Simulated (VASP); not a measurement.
Wanted: the native input for a VASP 6.6.1 run.

- Task: single point
- Functional: LDA
- Potentials or basis: VASP PAW LDA potentials, release 64 (Ge_d)
- Cutoff: 410 eV
- k mesh: 12 × 12 × 1
- Occupations: gaussian, width 0.1 eV
- Spin: no spin polarisation
- Dipole correction: yes
- Further INCAR settings: ALGO = Normal; EDIFF = 1e-06; NBANDS = 21; NELMDL = -8

The structure of Ge lies in POSCAR:

```
Ge
1.0
    3.9580000000      0.0000000000      0.0000000000
   -1.9790000000      3.4277285482      0.0000000000
    0.0000000000      0.0000000000     28.0000000000
Ge
2
Direct
    0.3333333333      0.6666666667      0.5178571429
    0.6666666667      0.3333333333      0.4821428571
```

The input as run:

INCAR

```
SYSTEM = Ge
PREC     = Accurate       ! precision mode
ENCUT    = 410            ! plane-wave cutoff, eV
EDIFF    = 1E-6           ! SCF threshold, eV
ISMEAR   = 0              ! smearing method
SIGMA    = 0.1            ! smearing width, eV
LREAL    = .False.        ! projectors in reciprocal space
LASPH    = .True.         ! aspherical terms in the spheres
NELM     = 120            ! most SCF steps
ALGO     = Normal         ! electronic algorithm
ISIF     = 2              ! what is computed and relaxed
LWAVE    = .False.        ! write WAVECAR
LCHARG   = .True.         ! write CHGCAR
LDIPOL   = .True.       
IDIPOL   = 3            
DIPOL    = 0.5 0.5 0.500
GGA      = CA             ! functional
LELF     = .True.         ! ELF
LVHAR    = .True.       
LVACPOTAV= .True.       
NBANDS   = 21             ! bands
GGA_COMPAT= .False.      
NELMDL   = -8
```

KPOINTS

```
regular mesh
0
Gamma
  12 12 1
  0 0 0
```

Potentials or basis: VASP PAW LDA potentials, release 64 (Ge_d).

Command:

```bash
$ cat potpaw_LDA.64/Ge_d/POTCAR > POTCAR
$ mpirun -np 1 vasp_std > vasp.out
```

Results of the run:

| Quantity | Value |
| --- | --- |
| Largest force | 1.410 eV/Å |
| Band gap on the k mesh | zero (bands 14 and 15 overlap by 0.68 eV) |

Run time: 3.5 min on 1 thread of Intel Xeon 8481C (shared host), peak memory 0.33 GiB.
